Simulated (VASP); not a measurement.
# AlN in VASP: a series of runs

AlN is run at these levels: PBE; tasks: single point.

Everything below comes from runs of VASP 6.6.1. Logs are shortened: lines on timing, memory, paths and dates and some standing lists are left out, and cuts for length are marked.

## (1) The cell of the first run

The cell holds a slab with vacuum, 2 atoms: a = 2.982 Å, b = 2.982 Å, c = 28.000 Å, α = 90.00°, β = 90.00°, γ = 120.00°.

## (2) Single point, PBE

Contents of INCAR:

```
SYSTEM = AlN
ALGO = Normal ; DIPOL = 0.5 0.5 0.500
EDIFF = 1E-6 ; ENCUT = 520
GGA = PE ; GGA_COMPAT = .False.
IDIPOL = 3 ; ISIF = 2
ISMEAR = 0 ; LASPH = .True.
LCHARG = .False. ; LDIPOL = .True.
LREAL = .False. ; LWAVE = .False.
NBANDS = 11 ; NELM = 120
NELMDL = -8 ; PREC = Accurate
SIGMA = 0.02
```

Contents of KPOINTS:

```
k-points
0
Gamma
  9 9 1
  0 0 0
```

Contents of POSCAR:

```
AlN
1.0
    2.9820000000      0.0000000000      0.0000000000
   -1.4910000000      2.5824877541      0.0000000000
    0.0000000000      0.0000000000     28.0000000000
Al N
1 1
Direct
    0.3333333333      0.6666666667      0.5178571429
    0.6666666667      0.3333333333      0.4821428571
```

Potentials or basis: VASP PAW PBE potentials, release 64 (Al, N).

On the command line:

```bash
> cat potpaw_PBE.64/Al/POTCAR potpaw_PBE.64/N/POTCAR > POTCAR
> mpirun -np 1 vasp_std > vasp.out
```

OUTCAR:

```text
SYSTEM = AlN
   EDIFF = 1E-6
   ENCUT = 520
   GGA = PE
   ISIF = 2
   ISMEAR = 0
   LASPH = .True.
   LREAL = .False.
   NELM = 120
   NELMDL = -8
   PREC = Accurate

 ion  position               nearest neighbor table
   1  0.333  0.667  0.518-   2 1.99   2 1.99   2 1.99
   2  0.667  0.333  0.482-   1 1.99   1 1.99   1 1.99

  LATTYP: Found a hexagonal cell.
 ALAT       =     2.9820000000
 C/A-ratio  =     9.3896713615

  Lattice vectors:

 A1 = (   2.9820000000,   0.0000000000,   0.0000000000)
 A2 = (  -1.4910000000,   2.5824877541,   0.0000000000)
 A3 = (   0.0000000000,   0.0000000000,  28.0000000000)

Analysis of symmetry for initial positions (statically):
=====================================================================
 Subroutine PRICEL returns:
 Original cell was already a primitive cell.

 Routine SETGRP: Setting up the symmetry group for a
 hexagonal supercell.

 Subroutine GETGRP returns: Found  6 space group operations
 (whereof  6 operations were pure point group operations)
 out of a pool of 24 trial point group operations.

The static configuration has the point symmetry C_3v.

Analysis of symmetry for dynamics (positions and initial velocities):
=====================================================================
 Subroutine PRICEL returns:
 Original cell was already a primitive cell.

 Routine SETGRP: Setting up the symmetry group for a
 hexagonal supercell.

 Subroutine GETGRP returns: Found  6 space group operations
 (whereof  6 operations were pure point group operations)
 out of a pool of 24 trial point group operations.

The dynamic configuration has the point symmetry C_3v.

 Subroutine INISYM returns: Found  6 space group operations
 (whereof  6 operations are pure point group operations),
 and found     1 'primitive' translations

----------------------------------------------------------------------------------------

                                     Primitive cell

  volume of cell :     215.6274

  direct lattice vectors                    reciprocal lattice vectors
     2.982000000  0.000000000  0.000000000     0.335345406  0.193611760  0.000000000
    -1.491000000  2.582487754  0.000000000     0.000000000  0.387223521  0.000000000
     0.000000000  0.000000000 28.000000000     0.000000000  0.000000000  0.035714286

  length of vectors
     2.982000000  2.982000000 28.000000000     0.387223521  0.387223521  0.035714286

  position of ions in fractional coordinates (direct lattice)
     0.333333333  0.666666667  0.517857143
     0.666666667  0.333333333  0.482142857

  ion indices of the primitive-cell ions
   primitive index   ion index
                 1           1
                 2           2

----------------------------------------------------------------------------------------

 KPOINTS: k-points

Automatic generation of k-mesh.
 Grid dimensions read from file:
 generate k-points for:    9    9    1

 Generating k-lattice:

  Cartesian coordinates                     Fractional coordinates (reciprocal lattice)
     0.037260601  0.021512418  0.000000000     0.111111111 -0.000000000  0.000000000
     0.000000000  0.043024836  0.000000000     0.000000000  0.111111111  0.000000000
     0.000000000  0.000000000  0.035714286     0.000000000  0.000000000  1.000000000

  Length of vectors
     0.043024836  0.043024836  0.035714286

  Shift w.r.t. Gamma in fractional coordinates (k-lattice)
     0.000000000  0.000000000  0.000000000

 Subroutine IBZKPT returns following result:
 ===========================================

 Found     12 irreducible k-points:

 Following reciprocal coordinates:
            Coordinates               Weight
  0.000000  0.000000  0.000000      1.000000
  0.111111 -0.000000  0.000000      6.000000
  0.222222 -0.000000  0.000000      6.000000
  0.333333 -0.000000  0.000000      6.000000
  0.444444 -0.000000  0.000000      6.000000
  0.111111  0.111111  0.000000      6.000000
  0.222222  0.111111  0.000000     12.000000
  0.333333  0.111111  0.000000     12.000000
  0.444444  0.111111  0.000000      6.000000
  0.222222  0.222222  0.000000      6.000000
  0.333333  0.222222  0.000000     12.000000
  0.333333  0.333333  0.000000      2.000000
   k-points           NKPTS =     12   k-points in BZ     NKDIM =     12   number of bands    NBANDS=     11
   number of dos      NEDOS =    301   number of ions     NIONS =      2
   total plane-waves  NPLWV = 120960
   dimension x,y,z NGX =    24 NGY =   24 NGZ =  210
   dimension x,y,z NGXF=    48 NGYF=   48 NGZF=  420
   ions per type =               1   1
   NGX,Y,Z   is equivalent  to a cutoff of  13.38, 13.38, 12.47 a.u.
   NGXF,Y,Z  is equivalent  to a cutoff of  26.76, 26.76, 24.94 a.u.
 SYSTEM =  AlN
   PREC   = accura    normal or accurate (medium, high low for compatibility)
   ISTART =      0    job   : 0-new  1-cont  2-samecut
   ICHARG =      2    charge: 1-file 2-atom 10-const
   ISPIN  =      1    spin polarized calculation?
   LNONCOLLINEAR =      F non collinear calculations
   LSORBIT =      F    spin-orbit coupling
   LASPH  =      T    aspherical Exc in radial PAW
   ENCUT  =  520.0 eV  38.22 Ry    6.18 a.u.   5.54  5.54 52.06*2*pi/ulx,y,z
   NELM   =    120;   NELMIN=  2; NELMDL= -8     # of ELM steps
   EDIFF  = 0.1E-05   stopping-criterion for ELM
   LREAL  =      F    real-space projection
   EDIFFG = 0.1E-04   stopping-criterion for IOM
   NSW    =      0    number of steps for IOM
   IBRION =     -1    ionic relax: 0-MD 1-quasi-New 2-CG
   NFREE  =      0    steps in history (QN), initial steepest desc. (CG)
   ISIF   =      2    stress and relaxation
   ISYM   =      2    0-nonsym 1-usesym 2-fastsym
   POTIM  = 0.5000    time-step for ionic-motion
   TEBEG  =    0.0;   TEEND  =   0.0 temperature during run
   PSTRESS=    0.0 pullay stress
   NELECT =       8.0000    total number of electrons
   NUPDOWN=      -1.0000    fix difference up-down
   EMIN   =  10.00;   EMAX   =-10.00  energy-range for DOS
   EFERMI =   0.00;   METHOD = LEGACY
   ISMEAR =     0;   SIGMA  =   0.02  broadening in eV -4-tet -1-fermi 0-gaus
   EFERMI_NEDOS =   21; number of points for ismear=-14 and -15
   IALGO  =     38    algorithm
   IMIX   =      4    mixing-type and parameters
     AMIX     =   0.40;   BMIX     =  1.00
     AMIX_MAG =   1.60;   BMIX_MAG =  1.00
  volume/ion in A,a.u.               =     107.81       727.56
  Fermi-wavevector in a.u.,A,eV,Ry     =   0.546014  1.031816  4.056317  0.298131
  Thomas-Fermi vector in A             =   1.575635
   LORBIT       =      0    0 simple, 1 ext, 2 COOP (PROOUT), +10 PAW based schemes
   GGA     = PE    functional components
   LHFCALC =     F    Hartree Fock is set to
   AEXX    =    0.0000 exact exchange contribution
   IVDW    =     0    specifies the selected vdW correction
   LEPSILON=     F    determine dielectric tensor
   LRPA    =     F    only Hartree local field effects (RPA)
 non-spin polarized calculation
 Gauss-broadening in eV      SIGMA  =   0.02
  energy-cutoff  :      520.00
  volume of cell :      215.63
 maximum number of plane-waves:      5889
 NGX is ok and might be reduce to    24
   NGX = 11   NGY = 11   NGZ =105

 number of electron       8.0000001 magnetization

 dipolmoment           0.000000      0.000000     -0.164257 electrons x Angstroem

 Free energy of the ion-electron system (eV)
  ---------------------------------------------------
  ext. energy  EPLUGINS =         0.00000000
  ---------------------------------------------------
  free energy    TOTEN  =       -10.96264769 eV

  energy without entropy =      -10.96200715  energy(sigma->0) =      -10.96232742

 E-fermi :  -4.0385     XC(G=0):  -1.7803

 val. band max:       -4.2260421842   @ k =   0.1111  -0.0000   0.0000
 cond. band min:      -4.0199887586   @ k =   0.1111   0.1111   0.0000
 fundamental gap:      0.2060534256
 Fermi energy:        -4.0385189345

 k-point     1 :       0.0000    0.0000    0.0000
  band No.  band energies     occupation
      1     -18.3723      2.00000
      2      -9.3137      2.00000
      3      -4.5412      2.00000
      4      -3.8846      0.00000
      5      -3.8846      0.00000
      6      -1.1624      0.00000
      7      -0.3447      0.00000
      8       0.5246      0.00000
      9       1.6924      0.00000
     10       2.7725      0.00000
     11       3.1072      0.00000

 k-point     2 :       0.1111   -0.0000    0.0000
  band No.  band energies     occupation
      1     -18.2204      2.00000
      2      -9.1123      2.00000
      3      -4.7310      2.00000
      4      -4.2260      2.00000
      5      -4.0178      0.14323
      6      -0.8813      0.00000
      7      -0.0641      0.00000
      8       0.8131      0.00000
      9       1.9990      0.00000
     10       3.0846      0.00000
     11       3.3761      0.00000

 k-point     3 :       0.2222   -0.0000    0.0000
  band No.  band energies     occupation
      1     -17.8007      2.00000
      2      -8.5755      2.00000
      3      -6.0248      2.00000
      4      -4.3323      2.00000
      5      -3.9088      0.00000
      6      -0.0921      0.00000
      7       0.7578      0.00000
      8       1.6147      0.00000
      9       2.7259      0.00000
     10       3.2785      0.00000
     11       4.0138      0.00000

 k-point     4 :       0.3333   -0.0000    0.0000
  band No.  band energies     occupation
      1     -17.2404      2.00000
      2      -8.3142      2.00000
      3      -6.7918      2.00000
      4      -4.6571      2.00000
      5      -3.4213      0.00000
      6       0.6492      0.00000
      7       1.2843      0.00000
      8       2.1312      0.00000
      9       2.9540      0.00000
     10       4.0881      0.00000
     11       5.0909      0.00000

 k-point     5 :       0.4444   -0.0000    0.0000
  band No.  band energies     occupation
      1     -16.8026      2.00000
      2      -8.9107      2.00000
      3      -6.1954      2.00000
      4      -4.8536      2.00000
      5      -3.0725      0.00000
      6      -0.9896      0.00000
      7       2.8604      0.00000
      8       3.8994      0.00000
      9       4.3050      0.00000
     10       4.9542      0.00000
     11       5.6155      0.00000

 k-point     6 :       0.1111    0.1111    0.0000
  band No.  band energies     occupation
      1     -17.9340      2.00000
      2      -8.7379      2.00000
      3      -5.5872      2.00000
      4      -4.3486      2.00000
      5      -4.0200      0.19010
      6      -0.3489      0.00000
      7       0.4865      0.00000
      8       1.3584      0.00000
      9       2.5471      0.00000
     10       3.6205      0.00000
     11       3.8202      0.00000

 k-point     7 :       0.2222    0.1111    0.0000
  band No.  band energies     occupation
      1     -17.4386      2.00000
      2      -8.2264      2.00000
      3      -6.5866      2.00000
      4      -4.8767      2.00000
      5      -3.5764      0.00000
      6       0.6630      0.00000
      7       1.5542      0.00000
      8       2.0376      0.00000
      9       2.5230      0.00000
     10       3.6343      0.00000
     11       4.2709      0.00000

 k-point     8 :       0.3333    0.1111    0.0000
  band No.  band energies     occupation
      1     -16.9218      2.00000
      2      -8.5170      2.00000
      3      -6.4304      2.00000
      4      -5.2833      2.00000
      5      -3.1126      0.00000
      6      -0.0832      0.00000
      7       2.1932      0.00000
      8       3.1644      0.00000
      9       3.6317      0.00000
     10       4.2244      0.00000
     11       5.2867      0.00000

 k-point     9 :       0.4444    0.1111    0.0000
  band No.  band energies     occupation
      1     -16.6874      2.00000
      2      -8.8682      2.00000
      3      -6.0078      2.00000
      4      -5.4015      2.00000
      5      -2.8597      0.00000
      6      -1.1061      0.00000
      7       3.1877      0.00000
      8       4.2450      0.00000
      9       4.5812      0.00000
     10       5.3522      0.00000
     11       5.4298      0.00000

 k-point    10 :       0.2222    0.2222    0.0000
  band No.  band energies     occupation
      1     -16.9726      2.00000
      2      -8.1994      2.00000
      3      -6.4145      2.00000
      4      -5.8406      2.00000
      5      -3.1183      0.00000
      6       0.9679      0.00000
      7       1.7972      0.00000
      8       2.5112      0.00000
      9       3.0136      0.00000
     10       3.8517      0.00000
     11       5.0446      0.00000

 k-point    11 :       0.3333    0.2222    0.0000
  band No.  band energies     occupation
      1     -16.6264      2.00000
      2      -8.3894      2.00000
      3      -6.5927      2.00000
      4      -5.7854      2.00000
      5      -2.5622      0.00000
      6      -0.5545      0.00000
      7       1.6928      0.00000
      8       3.8626      0.00000
      9       4.8651      0.00000
     10       5.5885      0.00000
     11       6.0658      0.00000

 k-point    12 :       0.3333    0.3333    0.0000
  band No.  band energies     occupation
      1     -16.5060      2.00000
      2      -7.7880      2.00000
      3      -7.6317      2.00000
      4      -5.5640      2.00000
      5      -1.8743      0.00000
      6      -1.1052      0.00000
      7       0.8872      0.00000
      8       5.5332      0.00000
      9       5.8139      0.00000
     10       6.2072      0.00000
     11       6.9763      0.00000

------------------------ aborting loop because EDIFF is reached ----------------------------------------

 vacuum level on the upper side and lower side of the slab       (xc-potential included)        -1.901         1.885

  FORCE on cell =-STRESS in cart. coord.  units (eV):
  Direction    XX          YY          ZZ          XY          YZ          ZX
  --------------------------------------------------------------------------------------
  -------------------------------------------------------------------------------------
  Total       -0.0483148     -0.0483148     -5.1957927      0.0000000      0.0000000      0.0000000
  in kB       -0.3589937     -0.3589937    -38.6063244      0.0000000      0.0000000      0.0000000
  external PRESSURE =     -13.1081039 kB  Pullay stress =       0.0000000 kB

 VOLUME and BASIS-vectors are now :
 -----------------------------------------------------------------------------
  energy-cutoff  :      520.00
  volume of cell :      215.63
      direct lattice vectors                 reciprocal lattice vectors
     2.982000000  0.000000000  0.000000000     0.335345406  0.193611760  0.000000000
    -1.491000000  2.582487754  0.000000000     0.000000000  0.387223521  0.000000000
     0.000000000  0.000000000 28.000000000     0.000000000  0.000000000  0.035714286

 POSITION                                       TOTAL-FORCE (eV/Angst)
 -----------------------------------------------------------------------------------
     -0.00000      1.72166     14.50000        -0.000000      0.000000     -5.195242
      1.49100      0.86083     13.50000         0.000000     -0.000000      5.195242
 -----------------------------------------------------------------------------------
    total drift:                               -0.000000      0.000000     -0.000026

  FREE ENERGIE OF THE ION-ELECTRON SYSTEM (eV)
  ---------------------------------------------------
  free  energy   TOTEN  =       -10.9626476909 eV

  energy  without entropy=      -10.9620071505  energy(sigma->0) =      -10.96232742

 vacuum level on the upper side and lower side of the slab        -0.685         3.175
```

Wall time 52 s (1 thread of Intel Xeon 8481C, shared host); peak memory 0.33 GiB.

Results:

```yaml
Free_energy: -10.9626 eV
Largest_force: 5.195 eV/Å
Band_gap_on_the_k_mesh: zero (bands 4 and 5 overlap by 0.14 eV)
```

Forces on the atoms (eV/Å):
```
Al   0.000  0.000 -5.195
N    0.000  0.000  5.195
```

## (3) Single point, PBE

This run uses another cell than the first one.

Contents of INCAR:

```
SYSTEM = AlN
  PREC = Accurate
  ENCUT = 520
  EDIFF = 1E-6
  ISMEAR = 0
  SIGMA = 0.02
  LREAL = .False.
  LASPH = .True.
  NELM = 120
  ALGO = Normal
  ISIF = 2
  LWAVE = .False.
  LCHARG = .False.
  LDIPOL = .True.
  IDIPOL = 3
  DIPOL = 0.5 0.5 0.500
  GGA = PE
  NBANDS = 11
  GGA_COMPAT = .False.
  NELMDL = -8
```

Contents of KPOINTS:

```
Automatic mesh
0
Gamma
  9 9 1
  0 0 0
```

Contents of POSCAR:

```
AlN
1.0
    3.1830000000      0.0000000000      0.0000000000
   -1.5915000000      2.7565588602      0.0000000000
    0.0000000000      0.0000000000     28.0000000000
Al N
1 1
Direct
    0.3333333333      0.6666666667      0.5127500000
    0.6666666667      0.3333333333      0.4872500000
```

Potentials or basis: VASP PAW PBE potentials, release 64 (Al, N).

On the command line:

```bash
> cat potpaw_PBE.64/Al/POTCAR potpaw_PBE.64/N/POTCAR > POTCAR
> mpirun -np 1 vasp_std > vasp.out
```

Wall time 53 s (1 thread of Intel Xeon 8481C, shared host); peak memory 0.34 GiB.

The run converged. Its results:

| Item | Value |
| --- | --- |
| Free energy | -12.2774 eV |
| Largest force | 4.417 eV/Å |
| Band gap on the k mesh | 1.03 eV |

Forces in eV/Å, atoms in the order of the input:
```
Al   0.000  0.000 -4.417
N    0.000  0.000  4.417
```

Levels at points of the mesh, in eV from the valence-band top:
```csv
k point,band 1,band 2,band 3,band 4,band 5,band 6,band 7,band 8
"(0.00, 0.00, 0.00)",-13.29,-3.33,0.00,0.00,1.03,3.55,4.09,4.99
```

The gap in the log of VASP goes by the Fermi energy; the results here count the filled bands.